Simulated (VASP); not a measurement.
Set up this calculation in VASP 6.6.1, as the native input.

```yaml
Task: relaxation of shape and atoms at fixed volume
Functional: PBEsol
Potentials_or_basis: VASP PAW PBE potentials, release 64 (Ra_sv, Si)
Cutoff: 600 eV
k_mesh: 10 × 10 × 6
Occupations: gaussian, width 0.05 eV
Spin: no spin polarisation
Dipole_correction: no
Further_INCAR_settings: ALGO = Normal; EDIFF = 1e-06; IBRION = 2; EDIFFG = -0.01; NSW = 60; ISIF = 4
```

The structure of RaSi2 lies in POSCAR:

```
RaSi2
1.0
    4.0764828725      0.0000000000      0.0000000000
   -2.0382414362      3.5303377257      0.0000000000
    0.0000000000      0.0000000000      5.4218740371
Ra Si
1 2
Direct
    0.0000000000      0.0000000000      0.0000000000
    0.3333333333      0.6666666667      0.4438725232
    0.6666666667      0.3333333333      0.5561274768
```

One way to write it, as run:

INCAR

```
SYSTEM = RaSi2
  ALGO = Normal
  EDIFF = 1E-6
  EDIFFG = -0.01
  ENCUT = 600
  GGA = PS
  IBRION = 2
  ISIF = 4
  ISMEAR = 0
  LASPH = .TRUE.
  LCHARG = .FALSE.
  LREAL = .FALSE.
  LWAVE = .FALSE.
  NELM = 100
  NSW = 60
  PREC = Accurate
  SIGMA = 0.05
```

KPOINTS

```
k-points
0
G
  10 10 6
  0 0 0
```

Potentials or basis: VASP PAW PBE potentials, release 64 (Ra_sv, Si).

The run is started by

```bash
$ cat potpaw_PBE.64/Ra_sv/POTCAR potpaw_PBE.64/Si/POTCAR > POTCAR
$ mpirun -np 1 vasp_std > vasp.out
```

Results of the run:

| Property | Result |
| --- | --- |
| Energy gained by relaxing | 0.5 meV/atom |
| Ionic steps | 9 |
| Pressure after relaxing | -0.1 GPa |
| Band gap on the k mesh | zero (bands 9 and 10 overlap by 0.98 eV) |

Caveat: the PAW data sets were made with another functional, which shifts forces and pressure a little; spin-orbit coupling is left out, which moves the levels of the heavy elements.

It took 4.6 min on 1 thread of Intel(R) Xeon(R) Platinum 8488C (Sapphire Rapids), on a shared host, peak memory 0.33 GiB.
